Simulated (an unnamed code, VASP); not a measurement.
## One calculation of Al12H, two programs

The input INCAR:

```
PREC     = Accurate       # precision mode
ENCUT    = 520            # plane-wave cutoff, eV
EDIFF    = 1E-6           # SCF threshold, eV
ISMEAR   = 0              # smearing method
SIGMA    = 0.1            # smearing width, eV
LREAL    = F              # projectors in reciprocal space
LASPH    = T              # aspherical terms in the spheres
NELM     = 80             # most SCF steps
ALGO     = Normal         # electronic algorithm
ISIF     = 2              # what is computed and relaxed
LWAVE    = F              # write WAVECAR
LCHARG   = T              # write CHGCAR
LDIPOL   = T            
IDIPOL   = 3            
DIPOL    = 0.5 0.5 0.302
GGA      = PS             # functional
LELF     = T              # ELF
LVHAR    = T            
LVACPOTAV= T            
NBANDS   = 30             # bands
```

Contents of KPOINTS:

```
Automatic mesh
0
Gamma
  5 5 1
```

POSCAR

```
Al12H
1.0
    5.6788540124      0.0000000000      0.0000000000
    0.0000000000      5.6788540124      0.0000000000
    0.0000000000      0.0000000000     21.1413451746
Al H
12 1
Direct
    0.2500000000      0.2500000000      0.1892027195
    0.2500000000      0.7500000000      0.1892027195
    0.7500000000      0.2500000000      0.1892027195
    0.7500000000      0.7500000000      0.1892027195
    0.0000000000      0.0000000000      0.2870821533
    0.0000000000      0.5000000000      0.2870821533
    0.5000000000      0.0000000000      0.2870821533
    0.5000000000      0.5000000000      0.2870821533
    0.2500000000      0.2500000000      0.3850911618
    0.2500000000      0.7500000000      0.3850911618
    0.7500000000      0.2500000000      0.3850911618
    0.7500000000      0.7500000000      0.3850911618
    0.2500000000      0.2500000000      0.4830035691
```

Input for the unnamed code:

```yaml
crystal:
  lattice:
    - [5.6788540124, 0.0, 0.0]
    - [0.0, 5.6788540124, 0.0]
    - [0.0, 0.0, 21.1413451746]
  atoms:
    - { symbol: Al, position: [0.25, 0.25, 0.1892027195] }
    - { symbol: Al, position: [0.25, 0.75, 0.1892027195] }
    - { symbol: Al, position: [0.75, 0.25, 0.1892027195] }
    - { symbol: Al, position: [0.75, 0.75, 0.1892027195] }
    - { symbol: Al, position: [0.0, 0.0, 0.2870821533] }
    - { symbol: Al, position: [0.0, 0.5, 0.2870821533] }
    - { symbol: Al, position: [0.5, 0.0, 0.2870821533] }
    - { symbol: Al, position: [0.5, 0.5, 0.2870821533] }
    - { symbol: Al, position: [0.25, 0.25, 0.3850911618] }
    - { symbol: Al, position: [0.25, 0.75, 0.3850911618] }
    - { symbol: Al, position: [0.75, 0.25, 0.3850911618] }
    - { symbol: Al, position: [0.75, 0.75, 0.3850911618] }
    - { symbol: H, position: [0.25, 0.25, 0.4830035691] }
basis:
  ecutwfc: 420
kpoints:
  mp_grid: { grid: [5, 5, 1] }
hamiltonian:
  xc: pbesol
scf:
  occupations: { method: gaussian, width: 0.1 }
output:
  forces: true
  eigenvalues: true
efield:
  axis: 3
  dipole_correction: true
  ramp_width: 0.04
```

Alike in both runs: task single point; functional PBEsol; k mesh 5 × 5 × 1; occupations gaussian, width 0.1 eV; no spin polarisation.

```csv
,VASP,unnamed code
version,VASP 6.6.1,unnamed code
potentials or method,"VASP PAW PBE potentials, release 64 (Al, H)","scalar-relativistic, plane waves, PAW"
plane-wave cutoff (eV),520,420
valence electrons in the cell,37,37
```

```csv
,VASP,unnamed code,unnamed code less VASP
gap on the k mesh at the Fermi level (eV),none,none,-
rms of the force components (eV/Å),0.409,0.409,0.0000
"work function, face that differs most (eV)",4.45,4.45,-0.001
```

VASP's potentials were made for PBE, not for PBEsol. Atom by atom the forces differ by 0.001 eV/Å (rms over components). A gap of «none» marks a metal or a gap that the smearing closes.

Cost of the runs:

|  | unnamed code | VASP |
| --- | --- | --- |
| wall time | 10 s | not given |
| run on | 1 thread | 1 core |
| processor | Intel Xeon Platinum 8259CL (Skylake/Cascade Lake) | Intel Xeon Platinum 8559C (Emerald Rapids) |
| launch command | `dft run input.yaml --threads 1 --pin off --max-ram 3072MiB --backend cpu --events-out ev --progress --plain --runs-dir out` | `mpirun -np 1 vasp_std > vasp.out` |

Each time is that of a single run on a shared host, so it is rough. A time includes anything else that the run computed. The unnamed code was a development build. These times show the scale of the cost.
